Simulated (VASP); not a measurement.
# CaSe (P1) in VASP: single point with PBE

Aim: the single point of CaSe with PBE.

Program: VASP 6.6.1. These are calculated values, not measurements. Logs are shortened: lines on timing, memory, paths and dates and some standing lists are left out, and cuts for length are marked.

## Step 1: The cell of the first run

The typed cell holds 16 atoms: a = 7.270 Å, b = 7.270 Å, c = 7.270 Å, α = 90.00°, β = 90.00°, γ = 90.00°.

## Step 2: Single point, PBE

The input, INCAR:

```
PREC = Accurate
ENCUT = 520
EDIFF = 1E-7
ISMEAR = -1
SIGMA = 0.02
LREAL = Auto
LASPH = T
NELM = 60
ALGO = Normal
ISIF = 2
LWAVE = F
LCHARG = T
GGA = PE
LELF = T
LVHAR = T
NBANDS = 78
```

The input, KPOINTS:

```
regular mesh
0
Gamma
  2 2 2
```

The input, POSCAR:

```
CaSe
1.0
    7.2695698378      0.0000000000      0.0000000000
    0.0000000000      7.2695698378      0.0000000000
    0.0000000000      0.0000000000      7.2695698378
Ca Se
8 8
Direct
   -0.0109731390      0.0019764581      0.0058498647
    0.0025302735     -0.0031232935      0.4967420467
   -0.0000592882      0.4953707139      0.0090126378
    0.0047196740      0.4827584133      0.4986893421
    0.4912367691     -0.0005703226     -0.0127052910
    0.5038437049      0.0019720562      0.4933294652
    0.5000993293      0.5047180345      0.0031191667
    0.4981959154      0.4996587255      0.5023891484
    0.2521545347      0.2472404888      0.2528262388
    0.2487513072      0.2488661696      0.7487983638
    0.2511165091      0.7588951098      0.2516005817
    0.2522828779      0.7573285797      0.7502996906
    0.7477709302      0.2526824889      0.2506439914
    0.7428379011      0.2538582119      0.7622500538
    0.7508829438      0.7415059103      0.2431749112
    0.7594846907      0.7483722038      0.7422197077
```

Potentials or basis: VASP PAW PBE potentials, release 64 (Ca_sv, Se).

The run is started by

```
$ cat potpaw_PBE.64/Ca_sv/POTCAR potpaw_PBE.64/Se/POTCAR > POTCAR
$ mpirun -np 1 vasp_std > vasp.out
```

OUTCAR:

```text
PREC = Accurate
   ENCUT = 520
   EDIFF = 1E-7
   ISMEAR = -1
   LREAL = Auto
   LASPH = T
   NELM = 60
   ISIF = 2
   GGA = PE

 ion  position               nearest neighbor table
   1  0.989  0.002  0.006-
   2  0.003  0.997  0.497-
   3  1.000  0.495  0.009-
   4  0.005  0.483  0.499-
   5  0.491  0.999  0.987-
   6  0.504  0.002  0.493-
[... 8 lines left out ...]
  15  0.751  0.742  0.243-
  16  0.759  0.748  0.742-

  LATTYP: Found a simple cubic cell.
 ALAT       =     7.2695698378

  Lattice vectors:

 A1 = (   7.2695698378,   0.0000000000,   0.0000000000)
 A2 = (   0.0000000000,   7.2695698378,   0.0000000000)
 A3 = (   0.0000000000,   0.0000000000,   7.2695698378)

Analysis of symmetry for initial positions (statically):
=====================================================================
 Subroutine PRICEL returns:
 Original cell was already a primitive cell.

 Routine SETGRP: Setting up the symmetry group for a
 simple cubic supercell.

 Subroutine GETGRP returns: Found  1 space group operations
 (whereof  1 operations were pure point group operations)
 out of a pool of 48 trial point group operations.

The static configuration has the point symmetry C_1 .

Analysis of symmetry for dynamics (positions and initial velocities):
=====================================================================
 Subroutine PRICEL returns:
 Original cell was already a primitive cell.

 Routine SETGRP: Setting up the symmetry group for a
 simple cubic supercell.

 Subroutine GETGRP returns: Found  1 space group operations
 (whereof  1 operations were pure point group operations)
 out of a pool of 48 trial point group operations.

The dynamic configuration has the point symmetry C_1 .

 Subroutine INISYM returns: Found  1 space group operations
 (whereof  1 operations are pure point group operations),
 and found     1 'primitive' translations

----------------------------------------------------------------------------------------

                                     Primitive cell

  volume of cell :     384.1724

[... 97 lines left out ...]
   ENCUT  =  520.0 eV  38.22 Ry    6.18 a.u.  13.52 13.52 13.52*2*pi/ulx,y,z
   NELM   =     60;   NELMIN=  2; NELMDL= -5     # of ELM steps
   EDIFF  = 0.1E-06   stopping-criterion for ELM
   LREAL  =      T    real-space projection
   EDIFFG = 0.1E-05   stopping-criterion for IOM
   NSW    =      0    number of steps for IOM
   IBRION =     -1    ionic relax: 0-MD 1-quasi-New 2-CG
   NFREE  =      0    steps in history (QN), initial steepest desc. (CG)
   ISIF   =      2    stress and relaxation
   ISYM   =      2    0-nonsym 1-usesym 2-fastsym
   POTIM  = 0.5000    time-step for ionic-motion
   TEBEG  =    0.0;   TEEND  =   0.0 temperature during run
   PSTRESS=    0.0 pullay stress
   NELECT =     128.0000    total number of electrons
   NUPDOWN=      -1.0000    fix difference up-down
   EMIN   =  10.00;   EMAX   =-10.00  energy-range for DOS
   EFERMI =   0.00;   METHOD = LEGACY
   ISMEAR =    -1;   SIGMA  =   0.02  broadening in eV -4-tet -1-fermi 0-gaus
   EFERMI_NEDOS =   21; number of points for ismear=-14 and -15
   IALGO  =     38    algorithm
   IMIX   =      4    mixing-type and parameters
     AMIX     =   0.40;   BMIX     =  1.00
     AMIX_MAG =   1.60;   BMIX_MAG =  1.00
  volume/ion in A,a.u.               =      24.01       162.03
  Fermi-wavevector in a.u.,A,eV,Ry     =   1.134931  2.144709 17.525233  1.288068
  Thomas-Fermi vector in A             =   2.271635
   LORBIT       =      0    0 simple, 1 ext, 2 COOP (PROOUT), +10 PAW based schemes
   GGA     = PE    functional components
   LHFCALC =     F    Hartree Fock is set to
   AEXX    =    0.0000 exact exchange contribution
   IVDW    =     0    specifies the selected vdW correction
   LEPSILON=     F    determine dielectric tensor
   LRPA    =     F    only Hartree local field effects (RPA)
 non-spin polarized calculation
  energy-cutoff  :      520.00
  volume of cell :      384.17
 maximum number of plane-waves:     10395
   NGX = 27   NGY = 27   NGZ = 27

 number of electron     127.9999999 magnetization

 Free energy of the ion-electron system (eV)
  ---------------------------------------------------
  ext. energy  EPLUGINS =         0.00000000
  ---------------------------------------------------
  free energy    TOTEN  =       -69.77757105 eV

  energy without entropy =      -69.77757105  energy(sigma->0) =      -69.77757105

 E-fermi :   4.6500     XC(G=0):  -9.5709

 val. band max:        4.2695705593   @ k =   0.0000   0.0000   0.0000
 cond. band min:       5.0321107314   @ k =   0.0000   0.0000   0.0000
 fundamental gap:      0.7625401721
 Fermi energy:         4.6499981201

 k-point     1 :       0.0000    0.0000    0.0000
  band No.  band energies     occupation
      1     -37.0898      2.00000
      2     -37.0777      2.00000
      3     -37.0666      2.00000
      4     -37.0655      2.00000
      5     -37.0547      2.00000
      6     -37.0466      2.00000
[... 621 lines left out ...]
     75       7.0897      0.00000
     76       7.0990      0.00000
 [bands above 76 left out]

------------------------ aborting loop because EDIFF is reached ----------------------------------------

  FORCE on cell =-STRESS in cart. coord.  units (eV):
  Direction    XX          YY          ZZ          XY          YZ          ZX
  --------------------------------------------------------------------------------------
  -------------------------------------------------------------------------------------
  Total        2.9404513      3.0533489      3.2609179      0.0720569      0.0348487     -0.0022353
  in kB       12.2630481     12.7338837     13.5995427      0.3005108      0.1453354     -0.0093223
  external PRESSURE =      12.8654915 kB  Pullay stress =       0.0000000 kB

 VOLUME and BASIS-vectors are now :
 -----------------------------------------------------------------------------
  energy-cutoff  :      520.00
  volume of cell :      384.17
      direct lattice vectors                 reciprocal lattice vectors
     7.269569838  0.000000000  0.000000000     0.137559721  0.000000000  0.000000000
     0.000000000  7.269569838  0.000000000     0.000000000  0.137559721  0.000000000
     0.000000000  0.000000000  7.269569838     0.000000000  0.000000000  0.137559721

 POSITION                                       TOTAL-FORCE (eV/Angst)
 -----------------------------------------------------------------------------------
      7.18980      0.01437      0.04253         0.031902     -0.159508     -0.187129
      0.01839      7.24686      3.61110         0.016518     -0.247013      0.188613
      7.26914      3.60113      0.06552         0.029173      0.181197     -0.223797
      0.03431      3.50945      3.62526        -0.126270      0.306654      0.195057
      3.57108      7.26542      7.17721         0.011664     -0.017498      0.053936
      3.66273      0.01434      3.58629         0.014409     -0.113291      0.015056
[... 8 lines left out ...]
      5.45860      5.39043      1.76778        -0.075323      0.117724     -0.074912
      5.52113      5.44034      5.39562        -0.006480      0.099121     -0.159290
 -----------------------------------------------------------------------------------
    total drift:                                0.002512      0.001284      0.003512

  FREE ENERGIE OF THE ION-ELECTRON SYSTEM (eV)
  ---------------------------------------------------
  free  energy   TOTEN  =       -69.7775710536 eV

  energy  without entropy=      -69.7775710518  energy(sigma->0) =      -69.77757105
```

OSZICAR:

```text
N       E                     dE             d eps       ncg     rms          rms(c)
DAV:   1     0.125016310729E+04    0.12502E+04   -0.59989E+04  1248   0.154E+03
DAV:   2     0.491627461963E+02   -0.12010E+04   -0.11702E+04  1398   0.438E+02
DAV:   3    -0.634822069337E+02   -0.11264E+03   -0.10914E+03  1714   0.104E+02
DAV:   4    -0.707522386827E+02   -0.72700E+01   -0.72380E+01  2080   0.256E+01
DAV:   5    -0.711493273462E+02   -0.39709E+00   -0.39678E+00  1712   0.450E+00    0.129E+01
DAV:   6    -0.698515492144E+02    0.12978E+01   -0.37227E+00  1514   0.445E+00    0.774E+00
DAV:   7    -0.697632017814E+02    0.88347E-01   -0.17269E+00  1664   0.330E+00    0.196E+00
DAV:   8    -0.697742499862E+02   -0.11048E-01   -0.31399E-01  1512   0.152E+00    0.374E-01
DAV:   9    -0.697748601083E+02   -0.61012E-03   -0.21072E-02  1536   0.410E-01    0.187E-01
DAV:  10    -0.697775908956E+02   -0.27308E-02   -0.78360E-03  1808   0.237E-01    0.844E-02
DAV:  11    -0.697776024581E+02   -0.11562E-04   -0.37001E-04  1768   0.668E-02    0.382E-02
DAV:  12    -0.697775684266E+02    0.34032E-04   -0.28784E-04  1648   0.591E-02    0.697E-03
DAV:  13    -0.697775726207E+02   -0.41941E-05   -0.26118E-05  1816   0.129E-02    0.388E-03
DAV:  14    -0.697775716542E+02    0.96654E-06   -0.11237E-06  1528   0.350E-03    0.255E-03
DAV:  15    -0.697775711293E+02    0.52485E-06   -0.59224E-07  1240   0.236E-03    0.388E-04
DAV:  16    -0.697775710536E+02    0.75710E-07   -0.30344E-08   864   0.761E-04
   1 F= -.69777571E+02 E0= -.69777571E+02  d E =-.180369E-08
```

stdout:

```text
POSCAR found type information on POSCAR CaSe
 POSCAR found :  2 types and      16 ions
 scaLAPACK will be used
 LDA part: xc-table for (Slater+PW92), standard interpolation
 POSCAR, INCAR and KPOINTS ok, starting setup
 FFT: planning ... GRIDC
 FFT: planning ... GRID_SOFT
 FFT: planning ... GRID
 WAVECAR not read
 entering main loop
```

Wall time 8.6 min (1 thread of Intel Xeon Platinum 8488C (Sapphire Rapids), shared host); peak memory 0.46 GiB.

What came out:

* Free energy: -69.7776 eV
* Pressure: 1.3 GPa
* Largest force: 0.404 eV/Å
* Band gap on the k mesh: 0.76 eV

Forces on the atoms (eV/Å):
```
Ca   0.032 -0.160 -0.187
Ca   0.017 -0.247  0.189
Ca   0.029  0.181 -0.224
Ca  -0.126  0.307  0.195
Ca   0.012 -0.017  0.054
Ca   0.014 -0.113  0.015
Ca  -0.013  0.020 -0.080
Ca   0.091  0.140  0.091
Se  -0.016  0.202 -0.165
Se  -0.185  0.115 -0.074
Se  -0.065 -0.164  0.063
Se   0.154 -0.207  0.103
Se   0.134 -0.222  0.309
Se   0.005 -0.051 -0.055
Se  -0.075  0.118 -0.075
Se  -0.006  0.099 -0.159
```

Caveat: the k points lie up to 0.43 Å⁻¹ apart; the atoms stand as in a frame of molecular dynamics; the structure was generated, so it needn't be the stable form of CaSe; semilocal functionals underestimate gaps, and a narrow one can read as zero.
